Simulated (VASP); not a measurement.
Runs of VASP 6.6.1 on LiF. The structure is that of space group Fm-3m (No. 225), or close to it. The cells are those of the table. 

```csv
level,potentials or basis,cell,k mesh,cutoff (eV),smearing,grid for exact exchange (PRECFOCK),share of exact exchange,screening parameter,second try,gap on the mesh (eV),pressure (GPa)
HSE06,"VASP PAW PBE potentials, release 64 (F, Li_sv)","a = 2.904 Å, angles 60.0°, 2 atoms",8 × 8 × 8,520,fermi-dirac 0.05 eV,Normal,0.25,0.2079 1/Å,-,(c),-
r2SCAN,"VASP PAW PBE potentials, release 64 (F, Li_sv)","a = 2.829 Å, angles 60.0°, 2 atoms",11 × 11 × 11,830,fermi-dirac 0.05 eV,-,-,-,-,(b),-1.0
r2SCAN,"VASP PAW PBE potentials, release 64 (F, Li_sv)","a = 2.886 Å, angles 60.0°, 2 atoms",11 × 11 × 11,830,fermi-dirac 0.05 eV,-,-,-,-,9.89,-5.2
r2SCAN,"VASP PAW PBE potentials, release 64 (F, Li_sv)","a = 2.810 Å, angles 60.0°, 2 atoms",11 × 11 × 11,830,fermi-dirac 0.05 eV,-,-,-,-,10.67,0.5
PBE0,"VASP PAW PBE potentials, release 64 (F, Li_sv)","a = 2.848 Å, angles 60.0°, 2 atoms",6 × 6 × 6,800,methfessel-paxton 0.1 eV,Normal,0.25,-,not_converged,11.94,-2.3
r2SCAN,"VASP PAW PBE potentials, release 64 (F, Li_sv)","a = 2.867 Å, angles 60.0°, 2 atoms",11 × 11 × 11,830,fermi-dirac 0.05 eV,-,-,-,-,10.07,(a)
LDA,"VASP PAW LDA potentials, release 64 (F, Li_sv)","a = 2.886 Å, angles 60.0°, 2 atoms",11 × 11 × 11,750,fermi-dirac 0.05 eV,-,-,-,-,8.48,-9.0
```

Alike in all rows: task single point; no spin polarisation.

**Question.** Fill in the values left out.

**Answer.** (a) -3.9; (b) 10.45; (c) 10.85.

Caveats: some runs use coarse meshes; the PAW data sets were made with another functional, which shifts forces and pressure a little (at least some runs); an odd mesh through Γ misses points on the zone boundary, where band edges can lie (at least some runs); the cell stands under tension (at least some runs); the cutoff is under 1.25 times the usual one of these potentials, so pressure, stress and relaxed cells hold a basis-set (Pulay) error (at least some runs); the smearing spreads over this small gap (at least some runs).

Wall time of the runs with 2 atoms in the input: LDA single point, 18 s on one MPI rank; r2SCAN single point (4 runs), 2.3 to 2.7 min each on one MPI rank; PBE0 single point, 5.3 min on 4 MPI ranks; HSE06 single point, 56 min on one MPI rank. They ran on various Intel Xeon processors. Launch command of the longest: `mpirun -np 1 vasp_std > vasp.out`. Each time covers all that its run computed. The hosts were shared, so the times are rough.
